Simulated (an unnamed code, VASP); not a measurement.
# One calculation of IrRh4, two programs

```xyz
5
Lattice="-3.0365 3.0365 1.9204 3.0365 -3.0365 1.9204 3.0365 3.0365 -1.9204" Properties=species:S:1:pos:R:3 pbc="T T T"
Ir    0.0000    0.0000    0.0000
Rh    3.6521    1.2204    0.0000
Rh   -0.6156    1.8161    1.9204
Rh    1.8161    0.6156    1.9204
Rh    1.2204    2.4209    0.0000
```

Alike in both runs: functional PBE; k mesh 12 × 12 × 12; occupations fermi-dirac, width 0.15 eV; no spin polarisation.

The unnamed code relaxed the structure, and its values are those at the end. VASP's run is a single point on that final structure, the one shown.

```csv
,VASP,unnamed code
version,VASP 6.6.1,unnamed code
potentials or method,"VASP PAW PBE potentials, release 64 (Ir, Rh_pv)","scalar-relativistic, plane waves, PAW"
plane-wave cutoff (eV),500,420
valence electrons in the cell,69,85
```

|  | VASP | unnamed code | unnamed code less VASP |
| --- | --- | --- | --- |
| gap on the k mesh at the Fermi level (eV) | none | none | - |
| pressure (GPa) | 0.1 | 0.0 | -0.14 |
| rms of the force components (eV/Å) | 0.005 | 0.000 | -0.0050 |

A gap of «none» marks a metal or a gap that the smearing closes. With one functional, cell and mesh, what is left measures potentials, basis and numerics. VASP's potentials hold 69 valence electrons a cell and the unnamed code's 85, so a difference there can come from the potentials and not from the codes.

Neither program's run includes spin-orbit coupling.

How long it took:

|  | unnamed code | VASP |
| --- | --- | --- |
| wall time | 5.6 min | not given |
| run on | 1 thread | 1 core |
| processor | Intel Xeon Platinum 8259CL (Skylake/Cascade Lake) | Intel Xeon 8259CL |
| launch command | `dft run input.yaml --threads 1 --pin off --max-ram 2560MiB --backend cpu --events-out ev --progress --plain --runs-dir out` | `mpirun -np 1 vasp_std > vasp.out` |

Each time is that of a single run on a host shared with other jobs, which can slow it. The unnamed code's time covers its whole relaxation, of 6 steps. The unnamed code was a development build. These times show the scale of the cost.
